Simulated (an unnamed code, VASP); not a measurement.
BP: VASP beside the unnamed code

The input POSCAR:

```
BP
1.0
    0.0170123676      2.2683156840      2.2683156840
    2.2683156840      0.0170123676      2.2683156840
    2.2853280516      2.2853280516      0.0000000000
B P
1 1
Direct
    0.0005778861      0.0005778861     -0.0005778861
    0.2494221139      0.2494221139      0.2505778861
```

File INCAR.step1:

```
  PREC = Accurate
  ENCUT = 520
  EDIFF = 1E-5
  ISMEAR = 0
  SIGMA = 0.01
  LREAL = F
  LASPH = T
  NELM = 80
  ALGO = Normal
  ISIF = 2
  LWAVE = T
  GGA = PE
  NBANDS = 11
```

Contents of INCAR.step2:

```
  PREC = Accurate
  ENCUT = 520
  EDIFF = 1E-6
  ISMEAR = 0
  SIGMA = 0.01
  LREAL = F
  LASPH = T
  NELM = 80
  ALGO = Normal
  ISIF = 2
  LWAVE = F
  LCHARG = T
  GGA = PE
  LHFCALC = T
  HFSCREEN = 0.2079
  PRECFOCK = Normal
  LELF = T
  LVHAR = T
  ISTART = 1
  NBANDS = 11
```

File KPOINTS:

```
regular mesh
0
Gamma
  6 6 6
```

Input for the unnamed code:

```yaml
crystal:
  lattice:
    - [0.0170123676, 2.268315684, 2.268315684]
    - [2.268315684, 0.0170123676, 2.268315684]
    - [2.2853280516, 2.2853280516, 0.0]
  atoms:
    - { symbol: B, position: [0.0005778861, 0.0005778861, -0.0005778861] }
    - { symbol: P, position: [0.2494221139, 0.2494221139, 0.2505778861] }
kpoints:
  mp_grid: { grid: [6, 6, 6] }
  band_path:
    path:
      - [0.0, 0.0, 0.0]
      - [-0.5, -0.5, 0.0]
      - [-0.375, -0.375, 0.25]
      - [-0.375, 0.0, 0.375]
      - [0.0, 0.0, 0.5]
      - [-0.5, -0.25, 0.25]
      - [0.421875, 0.421875, 0.0]
    npoints: 1
hamiltonian:
  xc: hse06
scf:
  occupations: { method: fixed }
  n_extra_bands: 4
output:
  forces: true
  stress: true
  eigenvalues: true
```

Change from the starting cell: shear_xy strain +1.5%.

Alike in both runs: task single point; functional HSE06; k mesh 6 × 6 × 6; no spin polarisation.

|  | VASP | unnamed code |
| --- | --- | --- |
| version | VASP 6.6.1 | unnamed code |
| potentials or method | VASP PAW PBE potentials, release 64 (B, P) | plane waves, PAW |
| plane-wave cutoff (eV) | 520 | 420 |
| occupations | gaussian, width 0.01 eV | fixed |
| valence electrons in the cell | 8 | 8 |

VASP gave:

```
gap on the k mesh at the Fermi level (eV)                     : 1.93
pressure (GPa)                                                : -1.9
traceless stress, the component that is largest in VASP (GPa) : -2.95
```

Problem. Estimate the unnamed code's values.

Solution. gap on the k mesh at the Fermi level (eV): 1.94; pressure (GPa): -1.3; traceless stress, the component that is largest in VASP (GPa): -2.95.

The unnamed code's warnings: stress exchange threshold loose, stress scf threshold loose.

Time and hardware:

|  | VASP | unnamed code |
| --- | --- | --- |
| wall time | not given | 42 s |
| run on | 1 core | 4 threads |
| processor | Intel Xeon Platinum 8259CL (Skylake/Cascade Lake) | Intel Xeon at 2.5 GHz (Skylake/Cascade Lake) |
| launch command | `mpirun -np 1 vasp_std > vasp.out` | `dft run input.yaml --threads 4 --pin off --max-ram 4608MiB --backend cpu --events-out ev --progress --plain --runs-dir out` |

Each run was timed once on a host shared with other jobs, which can slow it. A run may also have computed things that aren't shown. The unnamed code was a development build. These times show the scale of the cost.
